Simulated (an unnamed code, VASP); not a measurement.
# Ga2HN2 in VASP and in the unnamed code

INCAR

```
  PREC = Accurate
  ENCUT = 520
  EDIFF = 1E-6
  ISMEAR = -1
  SIGMA = 0.05
  LREAL = F
  LASPH = T
  NELM = 120
  ALGO = Normal
  ISIF = 2
  LWAVE = F
  LCHARG = F
  LDIPOL = T
  IDIPOL = 3
  DIPOL = 0.5 0.5 0.241
  GGA = PE
  IVDW = 12
  ISYM = 0
  NBANDS = 48
  GGA_COMPAT = F
  NELMDL = -8
```

Contents of KPOINTS:

```
Automatic mesh
0
Gamma
  6 6 1
```

The input POSCAR:

```
Ga2HN2
1.0
    6.4131457442     -0.0000000001      0.0000000000
   -3.2065728720      5.5539471327      0.0000000000
    0.0000000000      0.0000000000     18.0000000000
Ga N H
4 4 2
Direct
    0.1666666667      0.3333333333      0.2222222222
    0.1666666667      0.8333333333      0.2222222222
    0.6666666667      0.3333333333      0.2222222222
    0.6666666667      0.8333333333      0.2222222222
    0.3333333333      0.1666666667      0.2222222222
    0.3333333333      0.6666666667      0.2222222222
    0.8333333333      0.1666666667      0.2222222222
    0.8333333333      0.6666666667      0.2222222222
    0.4586330236      0.5413669764      0.3183333333
    0.5413669764      0.4586330236      0.3183333333
```

Input for the unnamed code:

```yaml
crystal:
  lattice:
    - [6.4131457442, -1.0e-10, 0.0]
    - [-3.206572872, 5.5539471327, 0.0]
    - [0.0, 0.0, 18.0]
  atoms:
    - { symbol: Ga, position: [0.1666666667, 0.3333333333, 0.2222222222] }
    - { symbol: Ga, position: [0.1666666667, 0.8333333333, 0.2222222222] }
    - { symbol: Ga, position: [0.6666666667, 0.3333333333, 0.2222222222] }
    - { symbol: Ga, position: [0.6666666667, 0.8333333333, 0.2222222222] }
    - { symbol: "N", position: [0.3333333333, 0.1666666667, 0.2222222222] }
    - { symbol: "N", position: [0.3333333333, 0.6666666667, 0.2222222222] }
    - { symbol: "N", position: [0.8333333333, 0.1666666667, 0.2222222222] }
    - { symbol: "N", position: [0.8333333333, 0.6666666667, 0.2222222222] }
    - { symbol: H, position: [0.4586330236, 0.5413669764, 0.3183333333] }
    - { symbol: H, position: [0.5413669764, 0.4586330236, 0.3183333333] }
  symmetry: { detect: false }
kpoints:
  mp_grid: { grid: [6, 6, 1] }
hamiltonian:
  xc: pbe
  pseudopotentials: { kind: paw, paw: { folder: soft_1 } }
  dispersion: d3bj
scf:
  occupations: { method: fermi_dirac, width: 0.001 }
output:
  forces: true
  eigenvalues: true
efield:
  axis: 3
  dipole_correction: true
  ramp_width: 0.04
```

Alike in both runs: task single point; functional PBE; dispersion D3(BJ); k mesh 6 × 6 × 1; no spin polarisation.

```csv
,VASP,unnamed code
version,VASP 6.6.1,unnamed code
potentials or method,"VASP PAW PBE potentials, release 64 (Ga_d, N, H)","scalar-relativistic, plane waves, PAW"
plane-wave cutoff (eV),520,420
occupations,"fermi-dirac, width 0.05 eV","fermi-dirac, width 0.001 eV"
valence electrons in the cell,74,74
```

|  | VASP | unnamed code | unnamed code less VASP |
| --- | --- | --- | --- |
| gap on the k mesh at the Fermi level (eV) | 2.57 | 2.57 | +0.001 |
| rms of the force components (eV/Å) | 0.784 | 0.784 | +0.0002 |

Atom by atom the forces differ by 0.001 eV/Å (rms over components).

Time and hardware:

- unnamed code: 76 s of wall time on 1 thread of an Arm Neoverse V1, started by `dft run input.yaml --threads 1 --pin off --max-ram 3072MiB --backend cpu --events-out ev --progress --plain --runs-dir out`.

Each run was timed once on a shared host, so it is rough. A run may also have computed things that aren't shown. The unnamed code was a development build. These times show the scale of the cost.
